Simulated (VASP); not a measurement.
Input of a VASP 6.6.1 run:

File INCAR:

```
SYSTEM = Zr2SiC2
ALGO = Normal
EDIFF = 1E-6
ENCUT = 600
GGA = PE
GGA_COMPAT = .False.
ISIF = 2
ISMEAR = 0
ISPIN = 2
LASPH = .True.
LCHARG = .False.
LMAXMIX = 4
LORBIT = 11
LREAL = .False.
LWAVE = .False.
MAGMOM = 1 1 0 0 0
NBANDS = 30
NELM = 200
PREC = Accurate
SIGMA = 0.1
```

File KPOINTS:

```
k-points
0
Gamma
  6 6 6
  0 0 0
```

Contents of POSCAR:

```
Zr2SiC2
1.0
   -2.0141764808      2.0141764808      5.0672615560
    2.0141764808     -2.0141764808      5.0672615560
    2.0141764808      2.0141764808     -5.0672615560
Zr Si C
2 1 2
Direct
    0.6668738002      0.6668738002      0.0000000000
    0.3331261998      0.3331261998      0.0000000000
    0.0000000000      0.0000000000      0.0000000000
    0.2500000000      0.7500000000      0.5000000000
    0.7500000000      0.2500000000      0.5000000000
```

Potentials or basis: VASP PAW PBE potentials, release 64 (Zr_sv, Si, C).

Command:

```sh
$ cat potpaw_PBE.64/Zr_sv/POTCAR potpaw_PBE.64/Si/POTCAR potpaw_PBE.64/C/POTCAR > POTCAR
$ mpirun -np 1 vasp_std > vasp.out
```

Task: What does it give for the largest force?

Result: 0.048 eV/Å.

Task: Predict the net moment.

Result: 0.00 μB per cell.

Task: What does it give for the pressure?

Result: 0.1 GPa.

Stress tensor (GPa, compression positive):
```
-0.08  0.00  0.00
 0.00 -0.08  0.00
 0.00  0.00  0.40
```

Cost: the PBE single point behind this (5 atoms in its input) needed 5.1 min of wall time on one MPI rank of Intel Xeon 8481C. The host was shared with other jobs.
